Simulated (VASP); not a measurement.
# N (P4_2/mnm) in VASP: settings compared

The runs below take N through single point, with HSE06, PBE-based screened hybrid with 35 % exact exchange.

Everything below comes from runs of VASP 6.6.1. Logs are shortened: lines on timing, memory, paths and dates and some standing lists are left out, and cuts for length are marked.

## 1. The cell of the first run

The structure is tetragonal, space group P4_2/mnm (No. 136). The conventional cell has a = 3.961 Å, b = 3.961 Å, c = 5.133 Å, α = 90.00°, β = 90.00°, γ = 90.00°. N (site symmetry m2m) has 1 N at 1.09 Å within 1.5 Å.

## 2. Single point, HSE06

Input file POSCAR:

```
N
1.0
    3.9609755119      0.0000000000      0.0000000000
    0.0000000000      3.9609755119      0.0000000000
    0.0000000000      0.0000000000      5.1331776349
N
4
Direct
    0.9024068522      0.9024068522      0.0000000000
    0.5975931478      0.4024068522      0.5000000000
    0.0975931478      0.0975931478      0.0000000000
    0.4024068522      0.5975931478      0.5000000000
```

Input file INCAR.step1:

```
SYSTEM = N
ALGO     = Normal         ! electronic algorithm
EDIFF    = 1E-5           ! SCF threshold, eV
ENCUT    = 520            ! plane-wave cutoff, eV
GGA      = PE             ! functional
ISIF     = 2              ! what is computed and relaxed
ISMEAR   = 0              ! smearing method
LASPH    = .True.         ! aspherical terms in the spheres
LCHARG   = .False.        ! write CHGCAR
LREAL    = .False.        ! projectors in reciprocal space
LWAVE    = .True.         ! write WAVECAR
NBANDS   = 18             ! bands
NELM     = 80             ! most SCF steps
PREC     = Accurate       ! precision mode
SIGMA    = 0.01           ! smearing width, eV
```

Input file INCAR.step2:

```
SYSTEM = N
ALGO     = Normal         ! electronic algorithm
EDIFF    = 1E-6           ! SCF threshold, eV
ENCUT    = 520            ! plane-wave cutoff, eV
GGA      = PE             ! functional
HFSCREEN = 0.2079         ! screening, 1/A
ISIF     = 2              ! what is computed and relaxed
ISMEAR   = 0              ! smearing method
ISTART   = 1            
LASPH    = .True.         ! aspherical terms in the spheres
LCHARG   = .False.        ! write CHGCAR
LHFCALC  = .True.         ! exact exchange
LREAL    = .False.        ! projectors in reciprocal space
LWAVE    = .False.        ! write WAVECAR
NBANDS   = 18             ! bands
NELM     = 80             ! most SCF steps
PREC     = Accurate       ! precision mode
PRECFOCK = Normal       
SIGMA    = 0.01           ! smearing width, eV
```

Input file KPOINTS:

```
k-points
0
Gamma
  4 4 2
  0 0 0
```

Potentials or basis: VASP PAW PBE potentials, release 64 (N).

Run with:

```bash
$ cat potpaw_PBE.64/N/POTCAR > POTCAR
$ cp INCAR.step1 INCAR
$ mpirun -np 1 vasp_std > vasp.out
$ cp INCAR.step2 INCAR
$ mpirun -np 1 vasp_std > vasp.out
```

OUTCAR:

```text
SYSTEM = N
   EDIFF = 1E-6
   ENCUT = 520
   GGA = PE
   HFSCREEN = 0.2079
   ISIF = 2
   ISMEAR = 0
   ISTART = 1
   LASPH = .True.
   LHFCALC = .True.
   LREAL = .False.
   NELM = 80
   PREC = Accurate
   PRECFOCK = Normal

 ion  position               nearest neighbor table
   1  0.902  0.902  0.000-   3 1.09
   2  0.598  0.402  0.500-   4 1.09
   3  0.098  0.098  0.000-   1 1.09
   4  0.402  0.598  0.500-   2 1.09

  LATTYP: Found a simple tetragonal cell.
 ALAT       =     3.9609755119
 C/A-ratio  =     1.2959377354

  Lattice vectors:

 A1 = (   3.9609755119,   0.0000000000,   0.0000000000)
 A2 = (   0.0000000000,   3.9609755119,   0.0000000000)
 A3 = (   0.0000000000,   0.0000000000,   5.1331776349)

Analysis of symmetry for initial positions (statically):
=====================================================================
 Subroutine PRICEL returns:
 Original cell was already a primitive cell.

 Routine SETGRP: Setting up the symmetry group for a
 simple tetragonal supercell.

 Subroutine GETGRP returns: Found 16 space group operations
 (whereof  8 operations were pure point group operations)
 out of a pool of 16 trial point group operations.

The static configuration has the point symmetry D_2h.
 The point group associated with its full space group is D_4h.

Analysis of symmetry for dynamics (positions and initial velocities):
=====================================================================
 Subroutine PRICEL returns:
 Original cell was already a primitive cell.

 Routine SETGRP: Setting up the symmetry group for a
 simple tetragonal supercell.

 Subroutine GETGRP returns: Found 16 space group operations
 (whereof  8 operations were pure point group operations)
 out of a pool of 16 trial point group operations.

The dynamic configuration has the point symmetry D_2h.
 The point group associated with its full space group is D_4h.

 Subroutine INISYM returns: Found 16 space group operations
 (whereof  8 operations are pure point group operations),
 and found     1 'primitive' translations

----------------------------------------------------------------------------------------

                                     Primitive cell

  volume of cell :      80.5361

  direct lattice vectors                    reciprocal lattice vectors
     3.960975512  0.000000000  0.000000000     0.252463060  0.000000000  0.000000000
     0.000000000  3.960975512  0.000000000     0.000000000  0.252463060  0.000000000
     0.000000000  0.000000000  5.133177635     0.000000000  0.000000000  0.194811104

  length of vectors
     3.960975512  3.960975512  5.133177635     0.252463060  0.252463060  0.194811104

  position of ions in fractional coordinates (direct lattice)
     0.902406852  0.902406852  0.000000000
     0.597593148  0.402406852  0.500000000
     0.097593148  0.097593148  0.000000000
     0.402406852  0.597593148  0.500000000

  ion indices of the primitive-cell ions
   primitive index   ion index
                 1           1
                 2           2
                 3           3
                 4           4

----------------------------------------------------------------------------------------

 KPOINTS: k-points

Automatic generation of k-mesh.
 Grid dimensions read from file:
 generate k-points for:    4    4    2

 Generating k-lattice:

  Cartesian coordinates                     Fractional coordinates (reciprocal lattice)
     0.063115765  0.000000000  0.000000000     0.250000000  0.000000000  0.000000000
     0.000000000  0.063115765  0.000000000     0.000000000  0.250000000  0.000000000
     0.000000000  0.000000000  0.097405552     0.000000000  0.000000000  0.500000000

  Length of vectors
     0.063115765  0.063115765  0.097405552

  Shift w.r.t. Gamma in fractional coordinates (k-lattice)
     0.000000000  0.000000000  0.000000000

 Subroutine IBZKPT returns following result:
 ===========================================

 Found     12 irreducible k-points:

 Following reciprocal coordinates:
            Coordinates               Weight
  0.000000  0.000000  0.000000      1.000000
  0.250000  0.000000  0.000000      4.000000
  0.500000  0.000000  0.000000      2.000000
  0.250000  0.250000  0.000000      4.000000
  0.500000  0.250000  0.000000      4.000000
  0.500000  0.500000  0.000000      1.000000
  0.000000  0.000000  0.500000      1.000000
  0.250000  0.000000  0.500000      4.000000
  0.500000  0.000000  0.500000      2.000000
  0.250000  0.250000  0.500000      4.000000
  0.500000  0.250000  0.500000      4.000000
  0.500000  0.500000  0.500000      1.000000
   k-points           NKPTS =     12   k-points in BZ     NKDIM =     32   number of bands    NBANDS=     18
   number of dos      NEDOS =    301   number of ions     NIONS =      4
   total plane-waves  NPLWV =  36000
   dimension x,y,z NGX =    30 NGY =   30 NGZ =   40
   dimension x,y,z NGXF=    60 NGYF=   60 NGZF=   80
   ions per type =               4
   NGX,Y,Z   is equivalent  to a cutoff of  12.59, 12.59, 12.95 a.u.
   NGXF,Y,Z  is equivalent  to a cutoff of  25.18, 25.18, 25.91 a.u.
 SYSTEM =  N
   PREC   = accura    normal or accurate (medium, high low for compatibility)
   ISTART =      1    job   : 0-new  1-cont  2-samecut
   ICHARG =      0    charge: 1-file 2-atom 10-const
   ISPIN  =      1    spin polarized calculation?
   LNONCOLLINEAR =      F non collinear calculations
   LSORBIT =      F    spin-orbit coupling
   LASPH  =      T    aspherical Exc in radial PAW
   ENCUT  =  520.0 eV  38.22 Ry    6.18 a.u.   7.36  7.36  9.54*2*pi/ulx,y,z
   NELM   =     80;   NELMIN=  2; NELMDL=  0     # of ELM steps
   EDIFF  = 0.1E-05   stopping-criterion for ELM
   LREAL  =      F    real-space projection
   EDIFFG = 0.1E-04   stopping-criterion for IOM
   NSW    =      0    number of steps for IOM
   IBRION =     -1    ionic relax: 0-MD 1-quasi-New 2-CG
   NFREE  =      0    steps in history (QN), initial steepest desc. (CG)
   ISIF   =      2    stress and relaxation
   ISYM   =      3    0-nonsym 1-usesym 2-fastsym
   POTIM  = 0.5000    time-step for ionic-motion
   TEBEG  =    0.0;   TEEND  =   0.0 temperature during run
   PSTRESS=    0.0 pullay stress
   NELECT =      20.0000    total number of electrons
   NUPDOWN=      -1.0000    fix difference up-down
   EMIN   =  10.00;   EMAX   =-10.00  energy-range for DOS
   EFERMI =   0.00;   METHOD = LEGACY
   ISMEAR =     0;   SIGMA  =   0.01  broadening in eV -4-tet -1-fermi 0-gaus
   EFERMI_NEDOS =   21; number of points for ismear=-14 and -15
   IALGO  =     38    algorithm
   IMIX   =      1    mixing-type and parameters
     AMIX     =   0.40;   BMIX     =  1.00
     AMIX_MAG =   1.60;   BMIX_MAG =  1.00
  volume/ion in A,a.u.               =      20.13       135.87
  Fermi-wavevector in a.u.,A,eV,Ry     =   1.029014  1.944555 14.406799  1.058870
  Thomas-Fermi vector in A             =   2.163040
   LORBIT       =      0    0 simple, 1 ext, 2 COOP (PROOUT), +10 PAW based schemes
   GGA     = PE    functional components
   LHFCALC =     T    Hartree Fock is set to
   PRECFOCK=normal    Normal, Fast or Accurate (Low or Medium for compatibility)
   ENCUT4O =  -1.0   cutoff for four orbital integrals eV
   NKREDX  =     1    reduce k-point grid by
   NKREDY  =     1    reduce k-point grid by
   NKREDZ  =     1    reduce k-point grid by
   AEXX    =    0.2500 exact exchange contribution
   HFSCREEN=    0.2079 screening length (either q_TF or 0.3 A-1)
   HFSCREENC=   0.2079 screening length for correlation (either q_TF or 0.3 A-1)
   ENCUTFOCK=  -1.0 apply spherical cutoff to Coloumb kernel
   IVDW    =     0    specifies the selected vdW correction
   LEPSILON=     F    determine dielectric tensor
   LRPA    =     F    only Hartree local field effects (RPA)
 non-spin polarized calculation
 Gauss-broadening in eV      SIGMA  =   0.01
  energy-cutoff  :      520.00
  volume of cell :       80.54
 maximum number of plane-waves:      2212
 NGX is ok and might be reduce to    30

 number of electron      19.9999994 magnetization

 Free energy of the ion-electron system (eV)
  ---------------------------------------------------
  ext. energy  EPLUGINS =         0.00000000
  ---------------------------------------------------
  free energy    TOTEN  =       -40.86310250 eV

  energy without entropy =      -40.86310250  energy(sigma->0) =      -40.86310250

 E-fermi :  -7.4539     XC(G=0):  -5.7507

 val. band max:       -7.5017713762   @ k =   0.5000   0.5000   0.5000
 cond. band min:       1.5544515937   @ k =   0.0000   0.0000   0.0000
 fundamental gap:      9.0562229699
 Fermi energy:        -7.4539151024

 k-point     1 :       0.0000    0.0000    0.0000
  band No.  band energies     occupation
      1     -27.4748      2.00000
      2     -27.3797      2.00000
      3     -11.0629      2.00000
      4     -11.0629      2.00000
      5      -9.4453      2.00000
      6      -8.7597      2.00000
[... 10 lines left out ...]
     17       9.1813      0.00000
     18      13.0876      0.00000

 k-point     2 :       0.2500    0.0000    0.0000
  band No.  band energies     occupation
      1     -27.4522      2.00000
      2     -27.3847      2.00000
      3     -11.2295      2.00000
      4     -11.2258      2.00000
      5      -9.2971      2.00000
      6      -9.0516      2.00000
[... 10 lines left out ...]
     17       9.5564      0.00000
     18      11.3648      0.00000

 k-point     3 :       0.5000    0.0000    0.0000
  band No.  band energies     occupation
      1     -27.4096      2.00000
      2     -27.4096      2.00000
      3     -11.3873      2.00000
      4     -11.3873      2.00000
      5      -8.9868      2.00000
      6      -8.9868      2.00000
[... 160 lines left out ...]
 k-point    11 :       0.5000    0.2500    0.5000
  band No.  band energies     occupation
      1     -27.4004      2.00000
      2     -27.4004      2.00000
      3     -11.4800      2.00000
      4     -11.4800      2.00000
      5      -9.2367      2.00000
      6      -9.2367      2.00000
[... 10 lines left out ...]
     17      10.1336      0.00000
     18      10.1336      0.00000

 k-point    12 :       0.5000    0.5000    0.5000
  band No.  band energies     occupation
      1     -27.3917      2.00000
      2     -27.3917      2.00000
      3     -11.5557      2.00000
      4     -11.5557      2.00000
      5      -9.2196      2.00000
      6      -9.2196      2.00000
[... 10 lines left out ...]
     17       9.6337      0.00000
     18       9.6337      0.00000

------------------------ aborting loop because EDIFF is reached ----------------------------------------

  FORCE on cell =-STRESS in cart. coord.  units (eV):
  Direction    XX          YY          ZZ          XY          YZ          ZX
  --------------------------------------------------------------------------------------
  -------------------------------------------------------------------------------------
  Total        1.9015754      1.9015754      0.3126988     -0.0000000      0.0000000      0.0000000
  in kB       37.8297547     37.8297547      6.2207993     -0.0000000      0.0000000      0.0000000
  external PRESSURE =      27.2934362 kB  Pullay stress =       0.0000000 kB

 VOLUME and BASIS-vectors are now :
 -----------------------------------------------------------------------------
  energy-cutoff  :      520.00
  volume of cell :       80.54
      direct lattice vectors                 reciprocal lattice vectors
     3.960975512  0.000000000  0.000000000     0.252463060  0.000000000  0.000000000
     0.000000000  3.960975512  0.000000000     0.000000000  0.252463060  0.000000000
     0.000000000  0.000000000  5.133177635     0.000000000  0.000000000  0.194811104

 POSITION                                       TOTAL-FORCE (eV/Angst)
 -----------------------------------------------------------------------------------
      3.57441      3.57441      0.00000        -1.042263     -1.042263      0.000000
      2.36705      1.59392      2.56659         1.042263     -1.042263      0.000000
      0.38656      0.38656      0.00000         1.042263      1.042263     -0.000000
      1.59392      2.36705      2.56659        -1.042263      1.042263      0.000000
 -----------------------------------------------------------------------------------
    total drift:                                0.000001      0.000000      0.000000

  FREE ENERGIE OF THE ION-ELECTRON SYSTEM (eV)
  ---------------------------------------------------
  free  energy   TOTEN  =       -40.8631025030 eV

  energy  without entropy=      -40.8631025030  energy(sigma->0) =      -40.86310250
```

Wall time 6.8 min (1 thread of AMD EPYC 7R13 (Zen 3), shared host); peak memory 0.25 GiB.

Results:

| Quantity | Value |
| --- | --- |
| Free energy | -40.8631 eV |
| Pressure | 2.7 GPa |
| Largest force | 1.474 eV/Å |
| Band gap on the k mesh | 9.06 eV (least direct gap 9.31 eV) |

Forces in eV/Å, atoms in the order of the input:
```
N   -1.042 -1.042  0.000
N    1.042 -1.042  0.000
N    1.042  1.042  0.000
N   -1.042  1.042  0.000
```

Stress tensor (GPa, compression positive):
```
3.78 0.00 0.00
0.00 3.78 0.00
0.00 0.00 0.62
```

Caveat: the k points lie up to 0.61 Å⁻¹ apart; the standard files for N, O and F lose accuracy on very short bonds; this functional lacks dispersion, which holds the molecules together, so the pressure and a relaxed volume are unreliable; the PAW data sets were made with another functional, which shifts forces and pressure a little.

## 3. Single point, PBE-based screened hybrid with 35 % exact exchange

POSCAR is that of step 2.

Input file INCAR.step1:

```
  ALGO = Normal
  EDIFF = 1E-5
  ENCUT = 520
  GGA = PE
  ISIF = 2
  ISMEAR = 0
  LASPH = T
  LCHARG = F
  LREAL = F
  LWAVE = T
  NBANDS = 18
  NELM = 60
  PREC = Accurate
  SIGMA = 0.01
```

Input file INCAR.step2:

```
  AEXX = 0.35
  ALGO = Normal
  EDIFF = 1E-7
  ENCUT = 520
  GGA = PE
  HFSCREEN = 0.3
  ISIF = 2
  ISMEAR = 0
  ISTART = 1
  LASPH = T
  LCHARG = F
  LHFCALC = T
  LREAL = F
  LWAVE = F
  NBANDS = 18
  NELM = 60
  PREC = Accurate
  PRECFOCK = Normal
  SIGMA = 0.01
```

Input file KPOINTS:

```
k-points
0
Gamma
  4 4 2
```

Potentials or basis: VASP PAW PBE potentials, release 64 (N).

Run with:

```bash
$ cat potpaw_PBE.64/N/POTCAR > POTCAR
$ cp INCAR.step1 INCAR
$ mpirun -np 1 vasp_std > vasp.out
$ cp INCAR.step2 INCAR
$ mpirun -np 1 vasp_std > vasp.out
```

Wall time 6.7 min (1 thread of AMD EPYC 7R13 (Zen 3), shared host); peak memory 0.25 GiB.

Results (log left out):

* Free energy: -42.5697 eV
* Pressure: 1.8 GPa
* Largest force: 0.896 eV/Å
* Band gap on the k mesh: 9.52 eV (least direct gap 9.79 eV)

Forces in eV/Å, atoms in the order of the input:
```
N   -0.634 -0.634  0.000
N    0.634 -0.634  0.000
N    0.634  0.634  0.000
N   -0.634  0.634  0.000
```

Stress tensor (GPa, compression positive):
```
2.44 0.00 0.00
0.00 2.44 0.00
0.00 0.00 0.56
```

Levels at points of the mesh, in eV from the valence-band top:
| k point | band 8 | band 9 | band 10 | band 11 | band 12 | band 13 |
| --- | --- | --- | --- | --- | --- | --- |
| (0.00, 0.00, 0.00) | -1.04 | -0.91 | -0.27 | 9.52 | 10.83 | 11.33 |
| (0.50, 0.00, 0.00) | -1.32 | -0.26 | -0.26 | 10.99 | 10.99 | 11.02 |
| (0.50, 0.50, 0.00) | -1.25 | -0.07 | -0.07 | 10.64 | 10.64 | 12.15 |
| (0.00, 0.00, 0.50) | -1.06 | -0.40 | -0.40 | 10.12 | 10.12 | 11.31 |
| (0.50, 0.00, 0.50) | -1.04 | -0.38 | -0.38 | 10.42 | 10.42 | 11.48 |
| (0.50, 0.50, 0.50) | -1.32 | 0.00 | 0.00 | 10.71 | 10.71 | 12.15 |

Caveat: the k points lie up to 0.61 Å⁻¹ apart; the standard files for N, O and F lose accuracy on very short bonds; this functional lacks dispersion, which holds the molecules together, so the pressure and a relaxed volume are unreliable; the PAW data sets were made with another functional, which shifts forces and pressure a little. A k mesh can miss the band edges.
